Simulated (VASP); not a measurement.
# Ta6H in VASP: a series of runs, part 2 of 2

VASP 6.6.1. The steps go on from the part before.

## Step 4: Single point, PBE

File INCAR:

```
ALGO = Normal ; DIPOL = 0.5 0.5 0.336
EDIFF = 1E-6 ; ENCUT = 520
GGA = PE ; IDIPOL = 3
ISIF = 2 ; ISMEAR = 0
LASPH = T ; LCHARG = F
LDIPOL = T ; LREAL = F
LWAVE = F ; NBANDS = 42
NELM = 80 ; PREC = Accurate
SIGMA = 0.1
```

File KPOINTS:

```
k-points
0
Gamma
  6 6 1
```

File POSCAR:

```
Ta6H
1.0
    4.6937283341      0.0000000000      0.0000000000
   -2.3468641670      4.0648879758      0.0000000000
    0.0000000000      0.0000000000     19.9881921123
Ta H
6 1
Direct
    0.6666666667      0.3333333333      0.2001181486
    0.3333333333      0.6666666667      0.2480516124
    0.0000000000      0.0000000000      0.2959850763
    0.6666666667      0.3333333333      0.3401842451
    0.3333333333      0.6666666667      0.3819724402
    0.0000000000      0.0000000000      0.4246603227
    0.0000000000      0.6666666667      0.4637456442
```

Potentials or basis: VASP PAW PBE potentials, release 64 (Ta_pv, H).

Started as:

```console
cat potpaw_PBE.64/Ta_pv/POTCAR potpaw_PBE.64/H/POTCAR > POTCAR
mpirun -np 1 vasp_std > vasp.out
```

OUTCAR:

```text
EDIFF = 1E-6
   ENCUT = 520
   GGA = PE
   ISIF = 2
   ISMEAR = 0
   LASPH = T
   LREAL = F
   NELM = 80
   PREC = Accurate

 ion  position               nearest neighbor table
   1  0.667  0.333  0.200-   4 2.80   2 2.87   2 2.87   2 2.87   3 3.32   3 3.32   3 3.32
   2  0.333  0.667  0.248-   5 2.68   1 2.87   1 2.87   3 2.87   1 2.87   3 2.87   3 2.87   4 3.28
                             4 3.28   4 3.28
   3  0.000  0.000  0.296-   6 2.57   4 2.85   4 2.85   4 2.85   2 2.87   2 2.87   2 2.87   5 3.21
                             5 3.21   5 3.21   1 3.32   1 3.32   1 3.32
   4  0.667  0.333  0.340-   1 2.80   5 2.84   5 2.84   5 2.84   3 2.85   3 2.85   3 2.85   6 3.19
                             6 3.19   6 3.19   2 3.28   2 3.28   2 3.28
   5  0.333  0.667  0.382-   2 2.68   4 2.84   4 2.84   4 2.84   6 2.84   6 2.84   6 2.84   3 3.21
                             3 3.21   3 3.21
   6  0.000  0.000  0.425-   7 1.75   3 2.57   5 2.84   5 2.84   5 2.84   4 3.19   4 3.19   4 3.19

   7  0.000  0.667  0.464-   6 1.75

  LATTYP: Found a hexagonal cell.
 ALAT       =     4.6937283341
 C/A-ratio  =     4.2584893478

  Lattice vectors:

 A1 = (   4.6937283341,   0.0000000000,   0.0000000000)
 A2 = (  -2.3468641670,   4.0648879758,   0.0000000000)
 A3 = (   0.0000000000,   0.0000000000,  19.9881921123)

Analysis of symmetry for initial positions (statically):
=====================================================================
 Subroutine PRICEL returns:
 Original cell was already a primitive cell.

 Routine SETGRP: Setting up the symmetry group for a
 hexagonal supercell.

 Subroutine GETGRP returns: Found  1 space group operations
 (whereof  1 operations were pure point group operations)
 out of a pool of 24 trial point group operations.

The static configuration has the point symmetry C_1 .

Analysis of symmetry for dynamics (positions and initial velocities):
=====================================================================
 Subroutine PRICEL returns:
 Original cell was already a primitive cell.

 Routine SETGRP: Setting up the symmetry group for a
 hexagonal supercell.

 Subroutine GETGRP returns: Found  1 space group operations
 (whereof  1 operations were pure point group operations)
 out of a pool of 24 trial point group operations.

The dynamic configuration has the point symmetry C_1 .

 Subroutine INISYM returns: Found  1 space group operations
 (whereof  1 operations are pure point group operations),
 and found     1 'primitive' translations

----------------------------------------------------------------------------------------

                                     Primitive cell

  volume of cell :     381.3643

  direct lattice vectors                    reciprocal lattice vectors
     4.693728334  0.000000000  0.000000000     0.213050251  0.123004620  0.000000000
    -2.346864167  4.064887976  0.000000000     0.000000000  0.246009240  0.000000000
     0.000000000  0.000000000 19.988192112     0.000000000  0.000000000  0.050029537

  length of vectors
     4.693728334  4.693728334 19.988192112     0.246009240  0.246009240  0.050029537

  position of ions in fractional coordinates (direct lattice)
     0.666666667  0.333333333  0.200118149
     0.333333333  0.666666667  0.248051612
     0.000000000  0.000000000  0.295985076
     0.666666667  0.333333333  0.340184245
     0.333333333  0.666666667  0.381972440
     0.000000000  0.000000000  0.424660323
[... 64 lines left out ...]
   dimension x,y,z NGXF=    72 NGYF=   72 NGZF=  300
   ions per type =               6   1
   NGX,Y,Z   is equivalent  to a cutoff of  12.75, 12.75, 12.48 a.u.
   NGXF,Y,Z  is equivalent  to a cutoff of  25.50, 25.50, 24.95 a.u.
 SYSTEM =  unknown system
   PREC   = accura    normal or accurate (medium, high low for compatibility)
   ISTART =      0    job   : 0-new  1-cont  2-samecut
   ICHARG =      2    charge: 1-file 2-atom 10-const
   ISPIN  =      1    spin polarized calculation?
   LNONCOLLINEAR =      F non collinear calculations
   LSORBIT =      F    spin-orbit coupling
   LASPH  =      T    aspherical Exc in radial PAW
   ENCUT  =  520.0 eV  38.22 Ry    6.18 a.u.   8.73  8.73 37.16*2*pi/ulx,y,z
   NELM   =     80;   NELMIN=  2; NELMDL= -5     # of ELM steps
   EDIFF  = 0.1E-05   stopping-criterion for ELM
   LREAL  =      F    real-space projection
   EDIFFG = 0.1E-04   stopping-criterion for IOM
   NSW    =      0    number of steps for IOM
   IBRION =     -1    ionic relax: 0-MD 1-quasi-New 2-CG
   NFREE  =      0    steps in history (QN), initial steepest desc. (CG)
   ISIF   =      2    stress and relaxation
   ISYM   =      2    0-nonsym 1-usesym 2-fastsym
   POTIM  = 0.5000    time-step for ionic-motion
   TEBEG  =    0.0;   TEEND  =   0.0 temperature during run
   PSTRESS=    0.0 pullay stress
   NELECT =      67.0000    total number of electrons
   NUPDOWN=      -1.0000    fix difference up-down
   EMIN   =  10.00;   EMAX   =-10.00  energy-range for DOS
   EFERMI =   0.00;   METHOD = LEGACY
   ISMEAR =     0;   SIGMA  =   0.10  broadening in eV -4-tet -1-fermi 0-gaus
   EFERMI_NEDOS =   21; number of points for ismear=-14 and -15
   IALGO  =     38    algorithm
   IMIX   =      4    mixing-type and parameters
     AMIX     =   0.40;   BMIX     =  1.00
     AMIX_MAG =   1.60;   BMIX_MAG =  1.00
  volume/ion in A,a.u.               =      54.48       367.65
  Fermi-wavevector in a.u.,A,eV,Ry     =   0.916895  1.732681 11.438377  0.840697
  Thomas-Fermi vector in A             =   2.041803
   LORBIT       =      0    0 simple, 1 ext, 2 COOP (PROOUT), +10 PAW based schemes
   GGA     = PE    functional components
   LHFCALC =     F    Hartree Fock is set to
   AEXX    =    0.0000 exact exchange contribution
   IVDW    =     0    specifies the selected vdW correction
   LEPSILON=     F    determine dielectric tensor
   LRPA    =     F    only Hartree local field effects (RPA)
 non-spin polarized calculation
 Gauss-broadening in eV      SIGMA  =   0.10
  energy-cutoff  :      520.00
  volume of cell :      381.36
 maximum number of plane-waves:     10285
   NGX = 17   NGY = 17   NGZ = 75

 dipolmoment           0.000000      0.000000     -0.000056 electrons x Angstroem

 number of electron      66.9999991 magnetization

 dipolmoment           0.000000      0.000000      0.052587 electrons x Angstroem

 Free energy of the ion-electron system (eV)
  ---------------------------------------------------
  ext. energy  EPLUGINS =         0.00000000
  ---------------------------------------------------
  free energy    TOTEN  =       -67.56644169 eV

  energy without entropy =      -67.52989243  energy(sigma->0) =      -67.54816706

 E-fermi :  -0.8759     XC(G=0):  -4.7614

 val. band max:       -0.9094657308   @ k =   0.3333   0.3333   0.0000
 cond. band min:      -0.8747223318   @ k =   0.0000   0.1667   0.0000
 fundamental gap:      0.0347433991
 Fermi energy:        -0.8759231046

 k-point     1 :       0.0000    0.0000    0.0000
  band No.  band energies     occupation
      1     -35.5886      2.00000
      2     -35.4547      2.00000
      3     -35.3107      2.00000
      4     -35.3046      2.00000
      5     -35.1315      2.00000
      6     -35.1179      2.00000
[... 889 lines left out ...]
     41       0.8544      0.00000
     42       1.1271      0.00000

------------------------ aborting loop because EDIFF is reached ----------------------------------------

 vacuum level on the upper side and lower side of the slab       (xc-potential included)         0.168        -0.274

  FORCE on cell =-STRESS in cart. coord.  units (eV):
  Direction    XX          YY          ZZ          XY          YZ          ZX
  --------------------------------------------------------------------------------------
  -------------------------------------------------------------------------------------
  Total       -4.0639609     -1.4578150     -2.5318056     -1.6233246     -0.9868437      1.8101553
  in kB      -17.0734018     -6.1245327    -10.6365528     -6.8198668     -4.1459008      7.6047750
  external PRESSURE =     -11.2781624 kB  Pullay stress =       0.0000000 kB

 VOLUME and BASIS-vectors are now :
 -----------------------------------------------------------------------------
  energy-cutoff  :      520.00
  volume of cell :      381.36
      direct lattice vectors                 reciprocal lattice vectors
     4.693728334  0.000000000  0.000000000     0.213050251  0.123004620  0.000000000
    -2.346864167  4.064887976  0.000000000     0.000000000  0.246009240  0.000000000
     0.000000000  0.000000000 19.988192112     0.000000000  0.000000000  0.050029537

 POSITION                                       TOTAL-FORCE (eV/Angst)
 -----------------------------------------------------------------------------------
      2.34686      1.35496      4.00000         0.061963     -0.008264      1.945432
     -0.00000      2.70993      4.95810         0.044483      0.005042     -0.383862
      0.00000      0.00000      5.91621         0.063845     -0.051542     -1.960004
      2.34686      1.35496      6.79967        -0.324375     -0.189405     -0.406142
     -0.00000      2.70993      7.63494        -0.573611      0.520243      0.985829
      0.00000      0.00000      8.48819        -1.028976      1.022243     -0.187916
     -1.56458      2.70993      9.26944         1.756670     -1.298318      0.006664
 -----------------------------------------------------------------------------------
    total drift:                               -0.000029      0.000032      0.000343

  FREE ENERGIE OF THE ION-ELECTRON SYSTEM (eV)
  ---------------------------------------------------
  free  energy   TOTEN  =       -67.5664416910 eV

  energy  without entropy=      -67.5298924339  energy(sigma->0) =      -67.54816706

 vacuum level on the upper side and lower side of the slab         3.028         2.472
```

Wall time 7.3 min (1 thread of Intel Xeon Platinum 8488C (Sapphire Rapids), shared host); peak memory 0.59 GiB.

Results:

```yaml
Free_energy: -67.5664 eV
Largest_force: 2.184 eV/Å
Band_gap_on_the_k_mesh: zero (an odd number of electrons rules out a gap without spin polarisation)
```

Forces on the atoms (eV/Å):
```
Ta   0.062 -0.008  1.945
Ta   0.044  0.005 -0.384
Ta   0.064 -0.052 -1.960
Ta  -0.324 -0.189 -0.406
Ta  -0.574  0.520  0.986
Ta  -1.029  1.022 -0.188
H    1.757 -1.298  0.007
```

Levels at points of the mesh, in eV from the Fermi level:
```csv
k point,band 31,band 32,band 33,band 34,band 35,band 36
"(0.00, 0.00, 0.00)",-0.89,-0.54,-0.37,-0.15,0.15,0.24
"(0.50, 0.00, 0.00)",-0.90,-0.63,-0.26,0.06,0.28,0.53
"(0.00, 0.50, 0.00)",-0.90,-0.80,-0.28,0.04,0.24,0.76
"(0.50, 0.50, 0.00)",-0.92,-0.69,-0.30,-0.06,0.24,0.60
```

Caveat: spin-orbit coupling is left out, which moves the levels of the heavy elements.

## Step 5: The runs side by side

| cell | gap on the mesh (eV) | largest force (eV/Å) |
| --- | --- | --- |
| as given, atomic positions A | none | 2.31 |
| as given, atomic positions B | none | 1.98 |
| as given, atomic positions C | none | 2.18 |

Alike in all rows: task single point; level PBE; potentials or basis VASP PAW PBE potentials, release 64 (Ta_pv, H); no spin polarisation; k mesh 6 × 6 × 1; cutoff (eV) 520; smearing gaussian 0.1 eV.

Caveats: spin-orbit coupling is left out, which moves the levels of the heavy elements.

Total energies depend on the potentials used, so only differences within one code and one set of settings carry meaning.

The gap in the log of VASP goes by the Fermi energy; the results here count the filled bands.